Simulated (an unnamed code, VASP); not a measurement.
## Sr in VASP and in the unnamed code

```
Sr
1.0
     4.31000    0.02155    0.02155
    -2.13634    3.72179    0.00789
     0.03525    0.03525    7.05000
Sr
2
Direct
  0.33333 0.66667 0.25000
  0.66667 0.33333 0.75000
```

Change from the starting cell: equal xy, yz and zx shear strains of +1 %.

Alike in both runs: task single point; functional LDA; k mesh 10 × 10 × 5; occupations fermi-dirac, width 0.08 eV; no spin polarisation.

```csv
,VASP,unnamed code
version,VASP 6.6.1,unnamed code
potentials or method,"VASP PAW LDA potentials, release 64 (Sr_sv), cutoff 520 eV","all-electron LAPW, scalar-relativistic"
```

```tsv
	VASP	unnamed code	unnamed code less VASP
pressure (GPa)	-1.6	-1.6	+0.01
traceless stress, the component that is largest in VASP (GPa)	-0.08	-0.08	0.000
rms of the force components (eV/Å)	0.004	0.004	0.0000
```

LDA's correlation is that of Perdew and Zunger in VASP and of Perdew and Wang (1992) in the unnamed code. Atom by atom the forces differ by 0.000 eV/Å (rms over components). The unnamed code ran all-electron here, and VASP with PAW potentials.

How long it took:

|  | VASP | unnamed code |
| --- | --- | --- |
| wall time | not given | 34 s |
| run on | 1 core | 1 thread |
| processor | Intel Xeon 6975P-C (Granite Rapids) | Arm Neoverse V2 |
| launch command | `mpirun -np 1 vasp_std > vasp.out` | `dft run input.yaml --threads 1 --pin off --max-ram 3072MiB --backend cpu --events-out ev --progress --plain --runs-dir out` |

Each run was timed once on a host shared with other jobs, which can slow it. A time includes anything else that the run computed. The unnamed code was a development build. These times show the scale of the cost.
